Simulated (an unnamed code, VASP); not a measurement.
# Zn4SnN in VASP and in the unnamed code

INCAR

```
SYSTEM = Zn4SnN
PREC = Accurate
ENCUT = 600
EDIFF = 1E-6
ISMEAR = 0
SIGMA = 0.1
LREAL = .False.
LASPH = .True.
NELM = 100
ALGO = Normal
ISIF = 3
LWAVE = .False.
LCHARG = .False.
GGA = PE
IBRION = 2
NSW = 90
EDIFFG = -0.04
```

The input KPOINTS:

```
regular mesh
0
Gamma
  4 4 6
  0 0 0
```

The input POSCAR:

```
Zn4SnN
1.0
    2.7740620859     -6.3473274127      0.0000000000
    2.7740620859      6.3473274127      0.0000000000
    0.0000000000      0.0000000000      2.9278464787
Zn Sn N
4 1 1
Direct
    0.3891403783      0.6108596217      0.0000000000
    0.6108596217      0.3891403783      0.0000000000
    0.5000000000      0.0000000000      0.5000000000
    0.0000000000      0.5000000000      0.5000000000
    0.0000000000      0.0000000000      0.0000000000
    0.5000000000      0.5000000000      0.5000000000
```

Input for the unnamed code:

```yaml
crystal:
  lattice:
    - [2.7740620859, -6.3473274127, 0.0]
    - [2.7740620859, 6.3473274127, 0.0]
    - [0.0, 0.0, 2.9278464787]
  atoms:
    - { symbol: Zn, position: [0.3891403783, 0.6108596217, 0.0] }
    - { symbol: Zn, position: [0.6108596217, 0.3891403783, 0.0] }
    - { symbol: Zn, position: [0.5, 0.0, 0.5] }
    - { symbol: Zn, position: [0.0, 0.5, 0.5] }
    - { symbol: Sn, position: [0.0, 0.0, 0.0] }
    - { symbol: "N", position: [0.5, 0.5, 0.5] }
basis:
  ecutwfc: 420
kpoints:
  mp_grid: { grid: [4, 4, 6] }
hamiltonian:
  xc: pbe
scf:
  occupations: { method: gaussian, width: 0.1 }
  lower_state_search: "off"
output:
  forces: true
  stress: true
  eigenvalues: true
relax:
  adjacent_minimum: "off"
  f_tol: 0.04
  max_steps: 70
  cell: { stress_tol: 0.4 }
```

Change from the starting cell: species swapped into the LaSiNi4 type (Cmmm, No. 65).

Alike in both runs: task relaxation of cell and atoms; functional PBE; k mesh 4 × 4 × 6; occupations gaussian, width 0.1 eV; no spin polarisation.

```csv
,VASP,unnamed code
version,VASP 6.6.1,unnamed code
potentials or method,"VASP PAW PBE potentials, release 64 (Zn, Sn_d, N)","scalar-relativistic, plane waves, PAW"
plane-wave cutoff (eV),600,420
valence electrons in the cell,67,67
```

The unnamed code gave:

- gap on the k mesh at the Fermi level, each at its own relaxed structure (eV): none
- relaxed volume (Å³/atom): 17.09
- relaxed length of the cell vector where the two differ most in proportion (Å): 3.076

Q: Estimate VASP's values.

A: gap on the k mesh at the Fermi level, each at its own relaxed structure (eV): none; relaxed volume (Å³/atom): 17.14; relaxed length of the cell vector where the two differ most in proportion (Å): 3.087.

A gap of «none» marks a metal or a gap that the smearing closes.

Run times:

- unnamed code: 52 s of wall time on 1 thread of an Intel Xeon at 2.7 GHz, started by `dft run input.yaml --threads 1 --pin off --max-ram 2560MiB --backend cpu --events-out ev --progress --plain --runs-dir out`.

Each run was timed once on a shared host, so it is rough. The unnamed code's time covers its whole relaxation, of 5 steps. The unnamed code was a development build.
